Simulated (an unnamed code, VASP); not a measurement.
## AlN: VASP beside the unnamed code

```
CELL_PARAMETERS angstrom
3.27259 0.00000 0.00000
-1.63630 2.83415 0.00000
0.00000 0.00000 4.80025
ATOMIC_POSITIONS crystal
Al 0.33333 0.66667 0.99118
Al 0.66667 0.33333 0.49118
N 0.33333 0.66667 0.38882
N 0.66667 0.33333 0.88882
```

Change from the starting cell: epitaxial_xy strain +5.3%.

Alike in both runs: task single point; functional HSE06; k mesh 6 × 6 × 4; no spin polarisation.

|  | VASP | unnamed code |
| --- | --- | --- |
| version | VASP 6.6.1 | unnamed code |
| potentials or method | VASP PAW PBE potentials, release 64 (Al, N) | plane waves, PAW |
| plane-wave cutoff (eV) | 520 | 420 |
| occupations | gaussian, width 0.01 eV | fixed |
| valence electrons in the cell | 16 | 16 |

|  | VASP | unnamed code | unnamed code less VASP |
| --- | --- | --- | --- |
| gap on the k mesh at the Fermi level (eV) | 4.49 | 4.50 | +0.011 |
| pressure (GPa) | -14.5 | -14.3 | +0.16 |
| traceless stress, the component that is largest in VASP (GPa) | 13.63 | 13.40 | -0.232 |
| rms of the force components (eV/Å) | 0.003 | 0.006 | +0.0032 |

Atom by atom the forces differ by 0.003 eV/Å (rms over components). The unnamed code's warnings: stress exchange threshold loose, stress scf threshold loose.

Run times:

|  | VASP | unnamed code |
| --- | --- | --- |
| wall time | not given | 16 s |
| run on | 1 core | 4 threads |
| processor | Intel Xeon 8259CL | Arm Neoverse V1 |
| launch command | `mpirun -np 1 vasp_std > vasp.out` | `dft run input.yaml --threads 4 --pin off --max-ram 4608MiB --backend cpu --events-out ev --progress --plain --runs-dir out` |

Each run was timed once on a shared host, so it is rough. A time includes anything else that the run computed. The unnamed code was a development build. These times show the scale of the cost.
